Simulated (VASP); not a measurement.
Wanted: the native input for a VASP 6.6.1 run.

- Task: single point
- Functional: PBE
- Potentials or basis: VASP PAW PBE potentials, release 64 (Sm_3, Hf_pv, H), 4f in core
- Cutoff: 500 eV
- k mesh: 7 × 7 × 3
- Occupations: gaussian, width 0.2 eV
- Spin: no spin polarisation
- Dipole correction: no
- Mended: yes
- Further INCAR settings: ALGO = Normal; EDIFF = 1e-06; NBANDS = 24

The structure of SmHf2H lies in POSCAR:

```
SmHf2H
1.0
    3.2484409833      0.0000000000      0.0000000000
   -1.6242204916      2.8132324142      0.0000000000
    0.0000000000      0.0000000000      8.3753958700
Sm Hf H
1 2 1
Direct
    0.0000000000      0.0000000000      0.0000000000
    0.3333333333      0.6666666667      0.6734104481
    0.3333333333      0.6666666667      0.3265895519
    0.0000000000      0.0000000000      0.5000000000
```

The cell was built from a structure type or drawn by symmetry, and may not be a known phase.

The input as run:

INCAR

```
SYSTEM = SmHf2H
PREC = Accurate
ENCUT = 500
EDIFF = 1E-6
ISMEAR = 0
SIGMA = 0.2
LREAL = .False.
LASPH = .True.
NELM = 200
ALGO = Normal
ISIF = 2
LWAVE = .False.
LCHARG = .True.
GGA = PE
LELF = .True.
LVHAR = .True.
NBANDS = 24
GGA_COMPAT = .False.
LMAXMIX = 6
```

KPOINTS

```
regular mesh
0
Gamma
  7 7 3
  0 0 0
```

Potentials or basis: VASP PAW PBE potentials, release 64 (Sm_3, Hf_pv, H), 4f in core.

The run is started by

```bash
$ cat potpaw_PBE.64/Sm_3/POTCAR potpaw_PBE.64/Hf_pv/POTCAR potpaw_PBE.64/H/POTCAR > POTCAR
$ mpirun -np 1 vasp_std > vasp.out
```

It gave:

```yaml
Pressure: 0.7 GPa
Largest_force: 0.119 eV/Å
Band_gap_on_the_k_mesh: zero (bands 16 and 17 overlap by 1.39 eV)
```

Caveat: spin-orbit coupling is left out, which moves the levels of the heavy elements; the 4f electrons are frozen in the core, so they carry no moment and show no levels.

It took 36 s on 1 thread of Intel(R) Xeon(R) Platinum 8375C CPU @ 2.90GHz (Ice Lake), with other jobs on the host, peak memory 0.2 GiB.
